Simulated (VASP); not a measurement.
Input of a VASP 6.6.1 run:

File INCAR:

```
  ALGO = Normal
  EDIFF = 1E-6
  ENCUT = 600
  GGA = PE
  GGA_COMPAT = F
  ISIF = 2
  ISMEAR = -1
  ISPIN = 2
  ISYM = 0
  LASPH = T
  LCHARG = F
  LMAXMIX = 4
  LORBIT = 11
  LREAL = F
  LWAVE = F
  MAGMOM = 2 0
  NBANDS = 18
  NELM = 200
  PREC = Accurate
  SIGMA = 0.03
```

Contents of KPOINTS:

```
k-points
0
Gamma
  13 13 15
```

POSCAR

```
CoO
1.0
   -1.5080001529      1.5080001529      2.0440324562
    1.5080001529     -1.5080001529      2.0440324562
    1.5080001529      1.5080001529     -2.0440324562
Co O
1 1
Direct
    0.0000000000      0.0000000000      0.0000000000
    0.5000000000      0.5000000000      0.0000000000
```

Potentials or basis: VASP PAW PBE potentials, release 64 (Co, O).

The run is started by

```sh
$ cat potpaw_PBE.64/Co/POTCAR potpaw_PBE.64/O/POTCAR > POTCAR
$ mpirun -np 1 vasp_std > vasp.out
```

Q: Predict the pressure.

A: 4.6 GPa.

Q: What does it give for the net moment?

A: 2.77 μB per cell.

Stress tensor (GPa, compression positive):
```
 4.19 -0.03 -0.01
-0.03  4.19 -0.01
-0.01 -0.01  5.39
```

Caveat: the cell differs from its parent crystal (zz strain of -3 %); the cell stands under pressure; a cell with one magnetic atom can't hold antiferromagnetic order, which such compounds often take.

Cost: the PBE single point behind this (2 atoms in its input) took 20 min of wall time on one MPI rank of virtual AMD Turin. The host was shared, so the time is rough.
